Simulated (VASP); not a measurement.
# InAs (R3m) in VASP: single point with r2SCAN

Aim: the single point of InAs with r2SCAN.

All numbers are computed with VASP 6.6.1; they aren't measurements. Logs are shortened: lines on timing, memory, paths and dates and some standing lists are left out, and cuts for length are marked.

## Step 1: The cell of the first run

Symmetry: R3m, No. 160, trigonal system. The conventional cell has a = 4.428 Å, b = 4.428 Å, c = 10.427 Å, α = 90.00°, β = 90.00°, γ = 120.00°. In (site symmetry 3m) has 4 As at 2.65 to 2.69 Å within 3.5 Å. Within 3.5 Å of As (site symmetry 3m) lie 4 In at 2.65 to 2.69 Å.

## Step 2: Single point, r2SCAN (epitaxial 111 strain +2.5%)

File POSCAR:

```
InAs
1.0
   -0.0805579514      3.0503972791      3.0503972791
    3.0503972791     -0.0805579514      3.0503972791
    3.0503972791      3.0503972791     -0.0805579514
In As
1 1
Direct
   -0.0021474167     -0.0021474167     -0.0021474167
    0.2521474167      0.2521474167      0.2521474167
```

File INCAR.step1:

```
ALGO = Normal
EDIFF = 1E-5
ENCUT = 560
GGA = PE
GGA_COMPAT = F
ISMEAR = -1
LASPH = T
LCHARG = F
LREAL = F
LWAVE = T
NBANDS = 21
NELM = 120
PREC = Accurate
SIGMA = 0.02
```

File INCAR.step2:

```
ALGO = Normal
EDIFF = 1E-6
ENCUT = 560
GGA_COMPAT = F
ISIF = 2
ISMEAR = -1
ISTART = 1
LASPH = T
LCHARG = F
LMIXTAU = T
LREAL = F
LWAVE = F
METAGGA = R2SCAN
NBANDS = 21
NELM = 120
PREC = Accurate
SIGMA = 0.02
```

File KPOINTS:

```
k-points
0
Gamma
  8 8 8
```

Potentials or basis: VASP PAW PBE potentials, release 64 (In_d, As_d).

The run is started by

```sh
$ cat potpaw_PBE.64/In_d/POTCAR potpaw_PBE.64/As_d/POTCAR > POTCAR
$ cp INCAR.step1 INCAR
$ mpirun -np 1 vasp_std > vasp.out
$ cp INCAR.step2 INCAR
$ mpirun -np 1 vasp_std > vasp.out
```

OUTCAR:

```text
EDIFF = 1E-6
   ENCUT = 560
   ISIF = 2
   ISMEAR = -1
   ISTART = 1
   LASPH = T
   LREAL = F
   METAGGA = R2SCAN
   NELM = 120
   PREC = Accurate

 ion  position               nearest neighbor table
   1  0.998  0.998  0.998-   2 2.65   2 2.69   2 2.69   2 2.69
   2  0.252  0.252  0.252-   1 2.65   1 2.69   1 2.69   1 2.69

  LATTYP: Found a trigonal (rhomboedric) cell.
 ALAT       =     4.3146653062
 COS(alpha) =     0.4734259048

  Lattice vectors:

 A1 = (  -0.0805579514,   3.0503972791,   3.0503972791)
 A2 = (   3.0503972791,  -0.0805579514,   3.0503972791)
 A3 = (   3.0503972791,   3.0503972791,  -0.0805579514)

Analysis of symmetry for initial positions (statically):
=====================================================================
 Subroutine PRICEL returns:
 Original cell was already a primitive cell.

 Routine SETGRP: Setting up the symmetry group for a
 trigonal (rhombohedral) supercell.

 Subroutine GETGRP returns: Found  6 space group operations
 (whereof  6 operations were pure point group operations)
 out of a pool of 12 trial point group operations.

The static configuration has the point symmetry C_3v.

Analysis of symmetry for dynamics (positions and initial velocities):
=====================================================================
 Subroutine PRICEL returns:
 Original cell was already a primitive cell.

 Routine SETGRP: Setting up the symmetry group for a
 trigonal (rhombohedral) supercell.

 Subroutine GETGRP returns: Found  6 space group operations
 (whereof  6 operations were pure point group operations)
 out of a pool of 12 trial point group operations.

The dynamic configuration has the point symmetry C_3v.

 Subroutine INISYM returns: Found  6 space group operations
 (whereof  6 operations are pure point group operations),
 and found     1 'primitive' translations

----------------------------------------------------------------------------------------

                                     Primitive cell

  volume of cell :      59.0157

  direct lattice vectors                    reciprocal lattice vectors
    -0.080557951  3.050397279  3.050397279    -0.157558753  0.161832591  0.161832591
     3.050397279 -0.080557951  3.050397279     0.161832591 -0.157558753  0.161832591
     3.050397279  3.050397279 -0.080557951     0.161832591  0.161832591 -0.157558753

  length of vectors
     4.314665306  4.314665306  4.314665306     0.277856682  0.277856682  0.277856682

  position of ions in fractional coordinates (direct lattice)
     0.997852583  0.997852583  0.997852583
     0.252147417  0.252147417  0.252147417

  ion indices of the primitive-cell ions
   primitive index   ion index
                 1           1
                 2           2

----------------------------------------------------------------------------------------

 KPOINTS: k-points

Automatic generation of k-mesh.
 Grid dimensions read from file:
 generate k-points for:    8    8    8

 Generating k-lattice:

  Cartesian coordinates                     Fractional coordinates (reciprocal lattice)
    -0.019694844  0.020229074  0.020229074     0.125000000  0.000000000  0.000000000
     0.020229074 -0.019694844  0.020229074     0.000000000  0.125000000  0.000000000
     0.020229074  0.020229074 -0.019694844     0.000000000  0.000000000  0.125000000

  Length of vectors
     0.034732085  0.034732085  0.034732085

  Shift w.r.t. Gamma in fractional coordinates (k-lattice)
     0.000000000  0.000000000  0.000000000

 Subroutine IBZKPT returns following result:
 ===========================================

 Found     65 irreducible k-points:

 Following reciprocal coordinates:
            Coordinates               Weight
  0.000000  0.000000  0.000000      1.000000
  0.125000  0.000000 -0.000000      6.000000
  0.250000  0.000000 -0.000000      6.000000
  0.375000 -0.000000 -0.000000      6.000000
  0.500000  0.000000 -0.000000      3.000000
  0.125000  0.125000 -0.000000      6.000000
[... 16 lines left out ...]
  0.250000  0.125000  0.125000      6.000000
  0.375000  0.125000  0.125000      6.000000
 [... further k-points ...]
   k-points           NKPTS =     65   k-points in BZ     NKDIM =     65   number of bands    NBANDS=     21
   number of dos      NEDOS =    301   number of ions     NIONS =      2
   total plane-waves  NPLWV =  46656
   dimension x,y,z NGX =    36 NGY =   36 NGZ =   36
   dimension x,y,z NGXF=    72 NGYF=   72 NGZF=   72
   ions per type =               1   1
   NGX,Y,Z   is equivalent  to a cutoff of  13.87, 13.87, 13.87 a.u.
   NGXF,Y,Z  is equivalent  to a cutoff of  27.74, 27.74, 27.74 a.u.
 SYSTEM =  unknown system
   PREC   = accura    normal or accurate (medium, high low for compatibility)
   ISTART =      1    job   : 0-new  1-cont  2-samecut
   ICHARG =      0    charge: 1-file 2-atom 10-const
   ISPIN  =      1    spin polarized calculation?
   LNONCOLLINEAR =      F non collinear calculations
   LSORBIT =      F    spin-orbit coupling
   LASPH  =      T    aspherical Exc in radial PAW
   ENCUT  =  560.0 eV  41.16 Ry    6.42 a.u.   8.33  8.33  8.33*2*pi/ulx,y,z
   NELM   =    120;   NELMIN=  2; NELMDL=  0     # of ELM steps
   EDIFF  = 0.1E-05   stopping-criterion for ELM
   LREAL  =      F    real-space projection
   EDIFFG = 0.1E-04   stopping-criterion for IOM
   NSW    =      0    number of steps for IOM
   IBRION =     -1    ionic relax: 0-MD 1-quasi-New 2-CG
   NFREE  =      0    steps in history (QN), initial steepest desc. (CG)
   ISIF   =      2    stress and relaxation
   ISYM   =      2    0-nonsym 1-usesym 2-fastsym
   POTIM  = 0.5000    time-step for ionic-motion
   TEBEG  =    0.0;   TEEND  =   0.0 temperature during run
   PSTRESS=    0.0 pullay stress
   NELECT =      28.0000    total number of electrons
   NUPDOWN=      -1.0000    fix difference up-down
   EMIN   =  10.00;   EMAX   =-10.00  energy-range for DOS
   EFERMI =   0.00;   METHOD = LEGACY
   ISMEAR =    -1;   SIGMA  =   0.02  broadening in eV -4-tet -1-fermi 0-gaus
   EFERMI_NEDOS =   21; number of points for ismear=-14 and -15
   IALGO  =     38    algorithm
   IMIX   =      4    mixing-type and parameters
     AMIX     =   0.40;   BMIX     =  1.00
     AMIX_MAG =   1.60;   BMIX_MAG =  1.00
  volume/ion in A,a.u.               =      29.51       199.13
  Fermi-wavevector in a.u.,A,eV,Ry     =   1.276846  2.412888 22.182053  1.630335
  Thomas-Fermi vector in A             =   2.409479
   LORBIT       =      0    0 simple, 1 ext, 2 COOP (PROOUT), +10 PAW based schemes
   METAGGA = R2SCAN    functional components
   LHFCALC =     F    Hartree Fock is set to
   AEXX    =    0.0000 exact exchange contribution
   IVDW    =     0    specifies the selected vdW correction
   LEPSILON=     F    determine dielectric tensor
   LRPA    =     F    only Hartree local field effects (RPA)
 non-spin polarized calculation
  energy-cutoff  :      560.00
  volume of cell :       59.02
 maximum number of plane-waves:      1804
 NGX is ok and might be reduce to    36
   NGX = 17   NGY = 17   NGZ = 17

 number of electron      27.9999997 magnetization

 Free energy of the ion-electron system (eV)
  ---------------------------------------------------
  ext. energy  EPLUGINS =         0.00000000
  ---------------------------------------------------
  free energy    TOTEN  =       -38.06362174 eV

  energy without entropy =      -38.06361193  energy(sigma->0) =      -38.06361683

 E-fermi :   3.1073     XC(G=0):  -9.7749

 val. band max:        2.9762986645   @ k =   0.1250   0.0000  -0.0000
 cond. band min:       3.2003994372   @ k =   0.0000   0.0000   0.0000
 fundamental gap:      0.2241007727
 Fermi energy:         3.1072624426

 k-point     1 :       0.0000    0.0000    0.0000
  band No.  band energies     occupation
      1     -32.5993      2.00000
      2     -32.5993      2.00000
      3     -32.5929      2.00000
      4     -32.5869      2.00000
      5     -32.5869      2.00000
      6     -11.7160      2.00000
[... 13 lines left out ...]
     20      13.0876      0.00000
     21      13.0876      0.00000

 k-point     2 :       0.1250    0.0000   -0.0000
  band No.  band energies     occupation
      1     -32.5993      2.00000
      2     -32.5992      2.00000
      3     -32.5929      2.00000
      4     -32.5869      2.00000
      5     -32.5868      2.00000
      6     -11.7287      2.00000
[... 13 lines left out ...]
     20      12.1946      0.00000
     21      12.3937      0.00000

 k-point     3 :       0.2500    0.0000   -0.0000
  band No.  band energies     occupation
      1     -32.5993      2.00000
      2     -32.5991      2.00000
      3     -32.5928      2.00000
      4     -32.5869      2.00000
      5     -32.5868      2.00000
      6     -11.7645      2.00000
[... 13 lines left out ...]
     20      11.8412      0.00000
     21      12.2603      0.00000

 k-point     4 :       0.3750   -0.0000   -0.0000
  band No.  band energies     occupation
      1     -32.5993      2.00000
      2     -32.5991      2.00000
      3     -32.5928      2.00000
      4     -32.5869      2.00000
      5     -32.5867      2.00000
      6     -11.7981      2.00000
[... 13 lines left out ...]
     20      12.6366      0.00000
     21      13.2597      0.00000

 k-point     5 :       0.5000    0.0000   -0.0000
  band No.  band energies     occupation
      1     -32.5993      2.00000
      2     -32.5990      2.00000
      3     -32.5928      2.00000
      4     -32.5869      2.00000
      5     -32.5866      2.00000
      6     -11.8115      2.00000
[... 13 lines left out ...]
     20      13.7837      0.00000
     21      14.1949      0.00000

 k-point     6 :       0.1250    0.1250   -0.0000
  band No.  band energies     occupation
      1     -32.5993      2.00000
      2     -32.5992      2.00000
      3     -32.5929      2.00000
      4     -32.5869      2.00000
      5     -32.5868      2.00000
      6     -11.7411      2.00000
[... 13 lines left out ...]
     20      12.0507      0.00000
     21      13.2625      0.00000

 k-point     7 :       0.2500    0.1250   -0.0000
  band No.  band energies     occupation
      1     -32.5993      2.00000
      2     -32.5991      2.00000
      3     -32.5929      2.00000
      4     -32.5869      2.00000
      5     -32.5867      2.00000
      6     -11.7712      2.00000
[... 13 lines left out ...]
     20      12.9233      0.00000
     21      13.1077      0.00000
[... 291 lines left out ...]
      1     -32.5992      2.00000
      2     -32.5990      2.00000
      3     -32.5927      2.00000
      4     -32.5869      2.00000
      5     -32.5865      2.00000
      6     -11.8517      2.00000
[... 13 lines left out ...]
     20      13.5127      0.00000
     21      16.0574      0.00000

 k-point    21 :       0.5000    0.5000   -0.0000
  band No.  band energies     occupation
      1     -32.5994      2.00000
      2     -32.5988      2.00000
      3     -32.5927      2.00000
      4     -32.5869      2.00000
      5     -32.5864      2.00000
      6     -11.8711      2.00000
[... 13 lines left out ...]
     20      15.0061      0.00000
     21      15.1915      0.00000

 k-point    22 :       0.1250    0.1250    0.1250
  band No.  band energies     occupation
      1     -32.5992      2.00000
      2     -32.5992      2.00000
      3     -32.5929      2.00000
      4     -32.5868      2.00000
      5     -32.5868      2.00000
      6     -11.7352      2.00000
[... 13 lines left out ...]
     20      12.1571      0.00000
     21      12.1571      0.00000

 k-point    23 :       0.2500    0.1250    0.1250
  band No.  band energies     occupation
      1     -32.5992      2.00000
      2     -32.5992      2.00000
      3     -32.5929      2.00000
      4     -32.5868      2.00000
      5     -32.5867      2.00000
      6     -11.7593      2.00000
[... 13 lines left out ...]
     20      12.0900      0.00000
     21      12.8248      0.00000

 k-point    24 :       0.3750    0.1250    0.1250
  band No.  band energies     occupation
      1     -32.5992      2.00000
      2     -32.5991      2.00000
      3     -32.5928      2.00000
      4     -32.5869      2.00000
      5     -32.5867      2.00000
      6     -11.7917      2.00000
[... 13 lines left out ...]
     20      12.6955      0.00000
     21      13.7174      0.00000

 [... further k-points ...]
[... 5 lines left out ...]
  --------------------------------------------------------------------------------------
  -------------------------------------------------------------------------------------
  Total       -0.6732441     -0.6732441     -0.6732441      0.3359502      0.3359502      0.3359502
  in kB      -18.2774615    -18.2774615    -18.2774615      9.1204897      9.1204897      9.1204897
  external PRESSURE =     -18.2774615 kB  Pullay stress =       0.0000000 kB

 VOLUME and BASIS-vectors are now :
 -----------------------------------------------------------------------------
  energy-cutoff  :      560.00
  volume of cell :       59.02
      direct lattice vectors                 reciprocal lattice vectors
    -0.080557951  3.050397279  3.050397279    -0.157558753  0.161832591  0.161832591
     3.050397279 -0.080557951  3.050397279     0.161832591 -0.157558753  0.161832591
     3.050397279  3.050397279 -0.080557951     0.161832591  0.161832591 -0.157558753

 POSITION                                       TOTAL-FORCE (eV/Angst)
 -----------------------------------------------------------------------------------
      6.00731      6.00731      6.00731         0.005123      0.005123      0.005123
      1.51799      1.51799      1.51799        -0.005123     -0.005123     -0.005123
 -----------------------------------------------------------------------------------
    total drift:                               -0.000654     -0.000654     -0.000654

  FREE ENERGIE OF THE ION-ELECTRON SYSTEM (eV)
  ---------------------------------------------------
  free  energy   TOTEN  =       -38.0636217364 eV

  energy  without entropy=      -38.0636119260  energy(sigma->0) =      -38.06361683
```

Wall time 2.9 min (1 thread of Intel Xeon Platinum 8559C (Emerald Rapids), shared host); peak memory 0.28 GiB.

What came out:

| Quantity | Value |
| --- | --- |
| Free energy | -38.0636 eV |
| Pressure | -1.8 GPa |
| Largest force | 0.009 eV/Å |
| Band gap on the k mesh | 0.22 eV (least direct gap 0.25 eV) |

Forces in eV/Å, atoms in the order of the input:
```
In   0.005  0.005  0.005
As  -0.005 -0.005 -0.005
```

Caveat: the cell differs from its parent crystal (epitaxial 111 strain +2.5%); semilocal functionals underestimate gaps, and a narrow one can read as zero; the PAW data sets were made with another functional, which shifts forces and pressure a little; spin-orbit coupling is left out, which moves the levels of the heavy elements.
